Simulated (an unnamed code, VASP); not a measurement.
**One calculation of CrTeS, two programs**

File POSCAR:

```
CrTeS
1.0
    3.2723003767      0.0000000000      0.0000000000
   -1.6361501883      2.8338952550      0.0000000000
    0.0000000000      0.0000000000     30.5502276784
Cr S Te
1 1 1
Direct
    0.3333333333      0.6666666667      0.2994642377
    0.6666666667      0.3333333333      0.3435830407
    0.6666666667      0.3333333333      0.2407431891
```

Contents of INCAR.step1:

```
SYSTEM = CrTeS
PREC = Accurate
ENCUT = 520
EDIFF = 1E-5
ISMEAR = 0
SIGMA = 0.01
LREAL = .FALSE.
LASPH = .TRUE.
NELM = 60
ALGO = Normal
ISIF = 2
LWAVE = .TRUE.
LDIPOL = .TRUE.
IDIPOL = 3
DIPOL = 0.5 0.5 0.295
GGA = PE
NBANDS = 19
```

File INCAR.step2:

```
SYSTEM = CrTeS
PREC = Accurate
ENCUT = 520
EDIFF = 1E-6
ISMEAR = 0
SIGMA = 0.01
LREAL = .FALSE.
LASPH = .TRUE.
NELM = 60
ALGO = Normal
ISIF = 2
LWAVE = .FALSE.
LCHARG = .TRUE.
LDIPOL = .TRUE.
IDIPOL = 3
DIPOL = 0.5 0.5 0.295
GGA = PE
LHFCALC = .TRUE.
AEXX = 0.25
PRECFOCK = Normal
LELF = .TRUE.
LVHAR = .TRUE.
LVACPOTAV = .TRUE.
ISTART = 1
NBANDS = 19
```

Contents of KPOINTS:

```
regular mesh
0
G
  6 6 1
  0 0 0
```

Input for the unnamed code:

```yaml
crystal:
  lattice:
    - [3.2723003767, 0.0, 0.0]
    - [-1.6361501883, 2.833895255, 0.0]
    - [0.0, 0.0, 30.5502276784]
  atoms:
    - { symbol: Cr, position: [0.3333333333, 0.6666666667, 0.2994642377] }
    - { symbol: S, position: [0.6666666667, 0.3333333333, 0.3435830407] }
    - { symbol: Te, position: [0.6666666667, 0.3333333333, 0.2407431891] }
  periodic: [true, true, false]
kpoints:
  mp_grid: { grid: [6, 6, 1] }
  band_path:
    path: [[0.0, 0.0, 0.0], [0.5, 0.0, 0.0], [0.3333333333, 0.3333333333, 0.0]]
    npoints: 1
hamiltonian:
  xc: pbe0
scf:
  occupations: { method: fixed }
  n_extra_bands: 4
output:
  forces: true
  stress: true
  eigenvalues: true
```

Alike in both runs: task single point; functional PBE0; k mesh 6 × 6 × 1; no spin polarisation.

```csv
,VASP,unnamed code
version,VASP 6.6.1,unnamed code
potentials or method,"VASP PAW PBE potentials, release 64 (Cr_pv, S, Te)","plane waves, PAW"
plane-wave cutoff (eV),520,420
occupations,"gaussian, width 0.01 eV",fixed
valence electrons in the cell,24,36
```

|  | VASP | unnamed code | unnamed code less VASP |
| --- | --- | --- | --- |
| gap on the k mesh at the Fermi level (eV) | 1.34 | 1.31 | -0.029 |
| rms of the force components (eV/Å) | 0.209 | 0.197 | -0.0113 |

Atom by atom the forces differ by 0.018 eV/Å (rms over components). VASP's potentials hold 24 valence electrons a cell and the unnamed code's 36, so a difference there can come from the potentials and not from the codes. The unnamed code's warnings: stress exchange threshold loose, stress scf threshold loose.

Spin-orbit coupling is off throughout.

How long it took:

- unnamed code: 262 s of wall time on 4 threads of an Intel Xeon at 2.5 GHz (Skylake/Cascade Lake), started by `dft run input.yaml --threads 4 --pin off --max-ram 5529MiB --backend cpu --events-out ev --progress --plain --runs-dir out`.

Each time is that of a single run on a host shared with other jobs, which can slow it. A time includes anything else that the run computed. The unnamed code was a development build.
